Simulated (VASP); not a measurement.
# CsTlS: single point with PBE

The system is CsTlS.

```xyz
3
Lattice="5.5557 0.0000 0.0000 -2.7778 4.8114 0.0000 0.0000 0.0000 4.3924" Properties=species:S:1:pos:R:3 pbc="T T T"
Cs    0.0000    0.0000    2.1962
Tl    0.0000    3.2076    0.0000
S     2.7778    1.6038    2.1962
```

```json
{
  "Program": "VASP 6.6.1",
  "Task": "single point",
  "Functional": "PBE",
  "Potentials or basis": "VASP PAW PBE potentials, release 64 (Cs_sv, Tl_d, S)",
  "Cutoff": "500 eV",
  "k mesh": "6 × 6 × 8, shifted",
  "Occupations": "gaussian, width 0.02 eV",
  "Spin": "no spin polarisation"
}
```

```
Pressure               : 0.0 GPa
Band gap on the k mesh : 0.74 eV (least direct gap 1.17 eV)
```

Stress tensor (GPa, compression positive):
```
0.08 0.00 0.00
0.00 0.08 0.00
0.00 0.00 0.00
```

Levels at points of the mesh, in eV from the valence-band top:
```
           k point  band 10  band 11  band 12  band 13  band 14  band 15  band 16  band 17  band 18  band 19
(0.08, 0.08, 0.06)    -8.06    -5.84    -1.04    -0.96    -0.02     2.13     2.81     3.50     4.01     6.31
```

It took 19 min on 1 thread of Intel Xeon 8481C, with other jobs on the host, peak memory 1 GiB.

Caveat: spin-orbit coupling is left out, which moves the levels of the heavy elements; a shifted mesh leaves out Γ, where band edges can lie. A k mesh can miss the band edges.
